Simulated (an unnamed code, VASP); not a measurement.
One calculation of TiO2, two programs

```
Ti O
1.0
    -1.88890    1.88890    4.74380
     1.88890   -1.88890    4.74380
     1.88890    1.88890   -4.74380
Ti O
2 4
Direct
  0.75000 0.25000 0.50000
  0.00000 0.00000 0.00000
  0.54151 0.04151 0.50000
  0.79151 0.79151 0.00000
  0.20849 0.20849 0.00000
  0.95849 0.45849 0.50000
```

Change from the starting cell: uniaxial_z strain -1.0%.

Alike in both runs: task single point; functional r2SCAN; k mesh 10 × 10 × 10; no spin polarisation.

|  | VASP | unnamed code |
| --- | --- | --- |
| version | VASP 6.6.1 | unnamed code |
| potentials or method | VASP PAW PBE potentials, release 64 (Ti_sv, O) | plane waves, PAW |
| plane-wave cutoff (eV) | 520 | 500 |
| occupations | gaussian, width 0.01 eV | fixed |
| valence electrons in the cell | 48 | 48 |

```csv
,VASP,unnamed code,unnamed code less VASP
gap on the k mesh at the Fermi level (eV),2.54,2.52,-0.021
pressure (GPa),3.0,1.8,-1.26
"traceless stress, the component that is largest in VASP (GPa)",0.30,0.39,+0.090
rms of the force components (eV/Å),0.014,0.001,-0.0132
```

VASP's potentials were made for PBE, not for r2SCAN. Atom by atom the forces differ by 0.013 eV/Å (rms over components).

Cost of the runs:

|  | VASP | unnamed code |
| --- | --- | --- |
| wall time | not given | 12 s |
| run on | 1 core | 2 threads |
| processor | Intel Xeon 8259CL | AMD EPYC 7R13 (Zen 3) |
| launch command | `mpirun -np 1 vasp_std > vasp.out` | `dft run input.yaml --threads 2 --pin off --max-ram 29491MiB --backend cpu --events-out ev --progress --plain --runs-dir out` |

Each time is that of a single run on a host shared with other jobs, which can slow it. A run may also have computed things that aren't shown. The unnamed code was a development build.
